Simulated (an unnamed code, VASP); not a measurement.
**One calculation of BH4Pt, two programs**

```
B H Pt
1.0
     0.00000    2.84030    2.84030
     2.84030    0.00000    2.84030
     2.84030    2.84030    0.00000
B H Pt
1 4 1
Direct
  0.50000 0.50000 0.50000
  0.37183 0.88452 0.37183
  0.37183 0.37183 0.37183
  0.88452 0.37183 0.37183
  0.37183 0.37183 0.88452
  0.75000 0.75000 0.75000
```

Alike in both runs: functional PBE; k mesh 12 × 12 × 12; occupations gaussian, width 0.1 eV; no spin polarisation.

The unnamed code relaxed the structure, and its values are those at the end. VASP's run is a single point on that final structure, the one shown.

```csv
,VASP,unnamed code
version,VASP 6.6.1,unnamed code
potentials or method,"VASP PAW PBE potentials, release 64 (B, H, Pt)","scalar-relativistic, plane waves, PAW"
plane-wave cutoff (eV),500,420
valence electrons in the cell,17,25
```

The unnamed code gave:

* gap on the k mesh at the Fermi level (eV): none
* pressure (GPa): 0.0
* rms of the force components (eV/Å): 0.006

Q: Which values does VASP return?

A: gap on the k mesh at the Fermi level (eV): none; pressure (GPa): -0.2; rms of the force components (eV/Å): 0.002.

A gap of «none» marks a metal or a gap that the smearing closes. With one functional, cell and mesh, what is left measures potentials, basis and numerics. VASP's potentials hold 17 valence electrons a cell and the unnamed code's 25, so a difference there can come from the potentials and not from the codes.

Spin-orbit coupling is off throughout.

How long it took:

- unnamed code: 20 s of wall time on 1 thread of an Arm Neoverse V2, started by `dft run input.yaml --threads 1 --pin off --max-ram 2560MiB --backend cpu --events-out ev --progress --plain --runs-dir out`.

Each run was timed once on a shared host, so it is rough. The unnamed code's time covers its whole relaxation, of 3 steps. The unnamed code was a development build. These times show the scale of the cost.
